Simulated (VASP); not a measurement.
# MgB2 in VASP: a series of runs

The runs below take MgB2 through single point, with LDA.

Program: VASP 6.6.1. These are calculated values, not measurements. Logs are shortened: lines on timing, memory, paths and dates and some standing lists are left out, and cuts for length are marked.

## (1) The cell of the first run

The typed cell holds 3 atoms: a = 3.085 Å, b = 3.072 Å, c = 3.523 Å, α = 89.79°, β = 89.43°, γ = 119.57°.

## (2) Single point, LDA (equal xy, yz and zx shear strains of +1 %)

File INCAR:

```
ALGO = Normal
EDIFF = 1E-7
ENCUT = 520
ISIF = 2
ISMEAR = -1
LASPH = True
LCHARG = False
LREAL = False
LWAVE = False
NBANDS = 11
NELM = 60
PREC = Accurate
SIGMA = 0.05
```

File KPOINTS:

```
k-points
0
Gamma
  15 15 12
```

File POSCAR:

```
MgB2
1.0
    3.0850007055      0.0154250035      0.0154250035
   -1.5291419079      2.6639764799      0.0056459431
    0.0176150000      0.0176150000      3.5230000000
Mg B
1 2
Direct
    0.0000000000      0.0000000000      0.0000000000
    0.3333333333      0.6666666667      0.5000000000
    0.6666666667      0.3333333333      0.5000000000
```

Potentials or basis: VASP PAW LDA potentials, release 64 (Mg, B).

Launch:

```
$ cat potpaw_LDA.64/Mg/POTCAR potpaw_LDA.64/B/POTCAR > POTCAR
$ mpirun -np 1 vasp_std > vasp.out
```

OUTCAR:

```text
EDIFF = 1E-7
   ENCUT = 520
   ISIF = 2
   ISMEAR = -1
   LASPH = True
   LREAL = False
   NELM = 60
   PREC = Accurate

 ion  position               nearest neighbor table
   1  0.000  0.000  0.000-   2 2.49   3 2.49   3 2.49   2 2.49   3 2.50   2 2.50   2 2.50   3 2.50
                             3 2.52   2 2.52   3 2.53   2 2.53
   2  0.333  0.667  0.500-   3 1.77   3 1.78   3 1.79   1 2.49   1 2.49   1 2.50   1 2.50   1 2.52
                             1 2.53
   3  0.667  0.333  0.500-   2 1.77   2 1.78   2 1.79   1 2.49   1 2.49   1 2.50   1 2.50   1 2.52
                             1 2.53

  LATTYP: Found a triclinic cell.
 ALAT       =     3.0984403967
 B/A-ratio  =     0.9913558884
 C/A-ratio  =     1.1370520723
 COS(alpha) =     0.0036852528
 COS(beta)  =     0.0136346634
 COS(gamma) =     0.5000188430

  Lattice vectors:

 A1 = (   1.5558587976,   2.6794014834,   0.0210709466)
 A2 = (  -1.5291419079,   2.6639764799,   0.0056459431)
 A3 = (   0.0176150000,   0.0176150000,   3.5230000000)

Analysis of symmetry for initial positions (statically):
=====================================================================
 Subroutine PRICEL returns:
 Original cell was already a primitive cell.

 Routine SETGRP: Setting up the symmetry group for a
 triclinic supercell.

 Subroutine GETGRP returns: Found  2 space group operations
 (whereof  2 operations were pure point group operations)
 out of a pool of  2 trial point group operations.

The static configuration has the point symmetry S_2 .

Analysis of symmetry for dynamics (positions and initial velocities):
=====================================================================
 Subroutine PRICEL returns:
 Original cell was already a primitive cell.

 Routine SETGRP: Setting up the symmetry group for a
 triclinic supercell.

 Subroutine GETGRP returns: Found  2 space group operations
 (whereof  2 operations were pure point group operations)
 out of a pool of  2 trial point group operations.

The dynamic configuration has the point symmetry S_2 .

 Subroutine INISYM returns: Found  2 space group operations
 (whereof  2 operations are pure point group operations),
 and found     1 'primitive' translations

----------------------------------------------------------------------------------------

                                     Primitive cell

  volume of cell :      29.0350

  direct lattice vectors                    reciprocal lattice vectors
     3.085000706  0.015425003  0.015425003     0.323234034  0.185544082 -0.002543891
    -1.529141908  2.663976480  0.005645943    -0.001862257  0.374313687 -0.001862257
     0.017615000  0.017615000  3.523000000    -0.001412254 -0.001412254  0.283863115

  length of vectors
     3.085077830  3.071657132  3.523088074     0.372710770  0.374322952  0.283870141

  position of ions in fractional coordinates (direct lattice)
     0.000000000  0.000000000  0.000000000
     0.333333333  0.666666667  0.500000000
     0.666666667  0.333333333  0.500000000

  ion indices of the primitive-cell ions
   primitive index   ion index
                 1           1
                 2           2
                 3           3

----------------------------------------------------------------------------------------

 KPOINTS: k-points

Automatic generation of k-mesh.
 Grid dimensions read from file:
 generate k-points for:   15   15   12

 Generating k-lattice:

  Cartesian coordinates                     Fractional coordinates (reciprocal lattice)
     0.021548936  0.012369605 -0.000169593     0.066666667  0.000000000  0.000000000
    -0.000124150  0.024954246 -0.000124150    -0.000000000  0.066666667 -0.000000000
    -0.000117688 -0.000117688  0.023655260    -0.000000000  0.000000000  0.083333333

  Length of vectors
     0.024847385  0.024954863  0.023655845

  Shift w.r.t. Gamma in fractional coordinates (k-lattice)
     0.000000000  0.000000000  0.000000000

 Subroutine IBZKPT returns following result:
 ===========================================

 Found   1351 irreducible k-points:

 Following reciprocal coordinates:
            Coordinates               Weight
  0.000000  0.000000  0.000000      1.000000
  0.066667  0.000000  0.000000      2.000000
  0.133333  0.000000  0.000000      2.000000
  0.200000  0.000000 -0.000000      2.000000
  0.266667  0.000000  0.000000      2.000000
  0.333333  0.000000 -0.000000      2.000000
[... 16 lines left out ...]
 -0.066667  0.066667  0.000000      2.000000
  0.000000  0.133333 -0.000000      2.000000
 [... further k-points ...]
   k-points           NKPTS =   1351   k-points in BZ     NKDIM =   1351   number of bands    NBANDS=     11
   number of dos      NEDOS =    301   number of ions     NIONS =      3
   total plane-waves  NPLWV =  16128
   dimension x,y,z NGX =    24 NGY =   24 NGZ =   28
   dimension x,y,z NGXF=    48 NGYF=   48 NGZF=   56
   ions per type =               1   2
   NGX,Y,Z   is equivalent  to a cutoff of  12.93, 12.99, 13.21 a.u.
   NGXF,Y,Z  is equivalent  to a cutoff of  25.87, 25.98, 26.43 a.u.
 SYSTEM =  unknown system
   PREC   = accura    normal or accurate (medium, high low for compatibility)
   ISTART =      0    job   : 0-new  1-cont  2-samecut
   ICHARG =      2    charge: 1-file 2-atom 10-const
   ISPIN  =      1    spin polarized calculation?
   LNONCOLLINEAR =      F non collinear calculations
   LSORBIT =      F    spin-orbit coupling
   LASPH  =      T    aspherical Exc in radial PAW
   ENCUT  =  520.0 eV  38.22 Ry    6.18 a.u.   5.74  5.71  6.55*2*pi/ulx,y,z
   NELM   =     60;   NELMIN=  2; NELMDL= -5     # of ELM steps
   EDIFF  = 0.1E-06   stopping-criterion for ELM
   LREAL  =      F    real-space projection
   EDIFFG = 0.1E-05   stopping-criterion for IOM
   NSW    =      0    number of steps for IOM
   IBRION =     -1    ionic relax: 0-MD 1-quasi-New 2-CG
   NFREE  =      0    steps in history (QN), initial steepest desc. (CG)
   ISIF   =      2    stress and relaxation
   ISYM   =      2    0-nonsym 1-usesym 2-fastsym
   POTIM  = 0.5000    time-step for ionic-motion
   TEBEG  =    0.0;   TEEND  =   0.0 temperature during run
   PSTRESS=    0.0 pullay stress
   NELECT =       8.0000    total number of electrons
   NUPDOWN=      -1.0000    fix difference up-down
   EMIN   =  10.00;   EMAX   =-10.00  energy-range for DOS
   EFERMI =   0.00;   METHOD = LEGACY
   ISMEAR =    -1;   SIGMA  =   0.05  broadening in eV -4-tet -1-fermi 0-gaus
   EFERMI_NEDOS =   21; number of points for ismear=-14 and -15
   IALGO  =     38    algorithm
   IMIX   =      4    mixing-type and parameters
     AMIX     =   0.40;   BMIX     =  1.00
     AMIX_MAG =   1.60;   BMIX_MAG =  1.00
  volume/ion in A,a.u.               =       9.68        65.31
  Fermi-wavevector in a.u.,A,eV,Ry     =   1.065281  2.013090 15.440227  1.134825
  Thomas-Fermi vector in A             =   2.200828
   LORBIT       =      0    0 simple, 1 ext, 2 COOP (PROOUT), +10 PAW based schemes
   GGA     = CA    functional components
   LHFCALC =     F    Hartree Fock is set to
   AEXX    =    0.0000 exact exchange contribution
   IVDW    =     0    specifies the selected vdW correction
   LEPSILON=     F    determine dielectric tensor
   LRPA    =     F    only Hartree local field effects (RPA)
 non-spin polarized calculation
  energy-cutoff  :      520.00
  volume of cell :       29.03
 maximum number of plane-waves:       793
   NGX = 11   NGY = 11   NGZ = 13

 number of electron       8.0000000 magnetization

 Free energy of the ion-electron system (eV)
  ---------------------------------------------------
  ext. energy  EPLUGINS =         0.00000000
  ---------------------------------------------------
  free energy    TOTEN  =       -17.24690506 eV

  energy without entropy =      -17.24046332  energy(sigma->0) =      -17.24368419

 E-fermi :   5.1991     XC(G=0): -11.0946

 val. band max:        5.1979499496   @ k =   0.2000   0.4667   0.0833
 cond. band min:       5.2009939818   @ k =  -0.1333  -0.4667   0.0833
 fundamental gap:      0.0030440322
 Fermi energy:         5.1990874315

 k-point     1 :       0.0000    0.0000    0.0000
  band No.  band energies     occupation
      1      -7.0755      2.00000
      2       2.2874      2.00000
      3       5.5382      0.00227
      4       5.5943      0.00074
      5       6.8629      0.00000
      6      11.4025      0.00000
      7      11.5450      0.00000
      8      13.4448      0.00000
      9      15.0193      0.00000
     10      17.7369      0.00000
     11      21.1159      0.00000

 k-point     2 :       0.0667    0.0000    0.0000
  band No.  band energies     occupation
      1      -6.9993      2.00000
      2       2.3617      2.00000
      3       5.1407      1.52579
      4       5.4101      0.02896
      5       6.9288      0.00000
      6      11.4118      0.00000
      7      11.8743      0.00000
      8      13.5703      0.00000
      9      14.7478      0.00000
     10      18.1100      0.00000
     11      20.7287      0.00000

 k-point     3 :       0.1333    0.0000    0.0000
  band No.  band energies     occupation
      1      -6.7714      2.00000
      2       2.5837      2.00000
      3       4.1380      2.00000
      4       4.9694      1.97997
      5       7.1372      0.00000
      6      11.2587      0.00000
      7      12.7657      0.00000
      8      13.9240      0.00000
      9      14.0366      0.00000
     10      19.0930      0.00000
     11      19.9477      0.00000
[... 267 lines left out ...]
 k-point    23 :      -0.0667    0.0667    0.0000
  band No.  band energies     occupation
      1      -6.9980      2.00000
      2       2.3632      2.00000
      3       5.2046      0.94467
      4       5.3516      0.09040
      5       6.9321      0.00000
      6      11.4362      0.00000
      7      11.7678      0.00000
      8      13.6181      0.00000
      9      14.7572      0.00000
     10      18.1431      0.00000
     11      20.8768      0.00000

 k-point    24 :       0.0000    0.1333   -0.0000
  band No.  band energies     occupation
      1      -6.7687      2.00000
      2       2.5867      2.00000
      3       4.1842      2.00000
      4       4.9276      1.99128
      5       7.1413      0.00000
      6      11.2022      0.00000
      7      12.7163      0.00000
      8      13.9760      0.00000
      9      14.0587      0.00000
     10      19.1498      0.00000
     11      20.0361      0.00000

 [... further k-points ...]
[... 5 lines left out ...]
  --------------------------------------------------------------------------------------
  -------------------------------------------------------------------------------------
  Total       -1.6204753     -1.6261144     -1.1878855     -0.3224548     -0.1062095     -0.1060687
  in kB      -89.4193785    -89.7305515    -65.5486578    -17.7933672     -5.8607439     -5.8529727
  external PRESSURE =     -81.5661959 kB  Pullay stress =       0.0000000 kB

 VOLUME and BASIS-vectors are now :
 -----------------------------------------------------------------------------
  energy-cutoff  :      520.00
  volume of cell :       29.03
      direct lattice vectors                 reciprocal lattice vectors
     3.085000706  0.015425003  0.015425003     0.323234034  0.185544082 -0.002543891
    -1.529141908  2.663976480  0.005645943    -0.001862257  0.374313687 -0.001862257
     0.017615000  0.017615000  3.523000000    -0.001412254 -0.001412254  0.283863115

 POSITION                                       TOTAL-FORCE (eV/Angst)
 -----------------------------------------------------------------------------------
      0.00000      0.00000      0.00000         0.000000      0.000000      0.000000
      0.01771      1.78993      1.77041        -0.029099     -0.000723     -0.000937
      1.55576      0.90708      1.77367         0.029099      0.000723      0.000937
 -----------------------------------------------------------------------------------
    total drift:                                0.000000     -0.000000      0.000000

  FREE ENERGIE OF THE ION-ELECTRON SYSTEM (eV)
  ---------------------------------------------------
  free  energy   TOTEN  =       -17.2469050636 eV

  energy  without entropy=      -17.2404633225  energy(sigma->0) =      -17.24368419
```

It took 3 min on 1 thread of AMD EPYC 9R45 (Zen 5), shared host; peak memory 0.49 GiB.

What came out:

| Quantity | Value |
| --- | --- |
| Free energy | -17.2469 eV |
| Pressure | -8.2 GPa |
| Largest force | 0.029 eV/Å |
| Band gap on the k mesh | zero (bands 4 and 5 overlap by 3.73 eV) |

Forces in eV/Å, atoms in the order of the input:
```
Mg   0.000  0.000  0.000
B   -0.029 -0.001 -0.001
B    0.029  0.001  0.001
```

Caveat: the cell differs from its parent crystal (equal xy, yz and zx shear strains of +1 %); the cell stands under tension.

## (3) Single point, LDA (zz strain of -2 %)

File INCAR:

```
SYSTEM = MgB2
PREC = Accurate ; ENCUT = 600
EDIFF = 1E-6 ; ISMEAR = -1
SIGMA = 0.05 ; LREAL = .False.
LASPH = .True. ; NELM = 120
ALGO = Normal ; ISIF = 2
LWAVE = .False. ; LCHARG = .True.
GGA = CA ; LELF = .True.
LVHAR = .True. ; NBANDS = 11
GGA_COMPAT = .False.
```

File KPOINTS:

```
regular mesh
0
Gamma
  15 15 12
  0 0 0
```

File POSCAR:

```
MgB2
1.0
    3.0850007055      0.0000000000      0.0000000000
   -1.5425003528      2.6716889817      0.0000000000
    0.0000000000      0.0000000000      3.4525400000
Mg B
1 2
Direct
    0.0000000000      0.0000000000      0.0000000000
    0.3333333333      0.6666666667      0.5000000000
    0.6666666667      0.3333333333      0.5000000000
```

Potentials or basis: VASP PAW LDA potentials, release 64 (Mg, B).

Launch:

```
$ cat potpaw_LDA.64/Mg/POTCAR potpaw_LDA.64/B/POTCAR > POTCAR
$ mpirun -np 1 vasp_std > vasp.out
```

Run time: 1.8 min. Hardware: 1 thread of Intel Xeon 8481C, shared host; peak memory 0.2 GiB.

It converged, with:

```
Free energy            : -17.2665 eV
Pressure               : -6.1 GPa
Band gap on the k mesh : zero (bands 4 and 5 overlap by 3.98 eV)
```

Stress tensor (GPa, compression positive):
```
-8.25  0.00  0.00
 0.00 -8.25  0.00
 0.00  0.00 -1.91
```

Levels at points of the mesh, in eV from the Fermi level:
```tsv
k point	band 2	band 3	band 4	band 5	band 6	band 7
(0.00, 0.00, 0.00)	-2.75	0.28	0.28	2.04	6.15	6.15
(0.00, 0.00, 0.50)	-7.45	0.70	0.70	6.52	6.52	7.79
```

Caveat: the cell differs from its parent crystal (zz strain of -2 %); the stress differs along the axes, from -8 to -2 GPa.
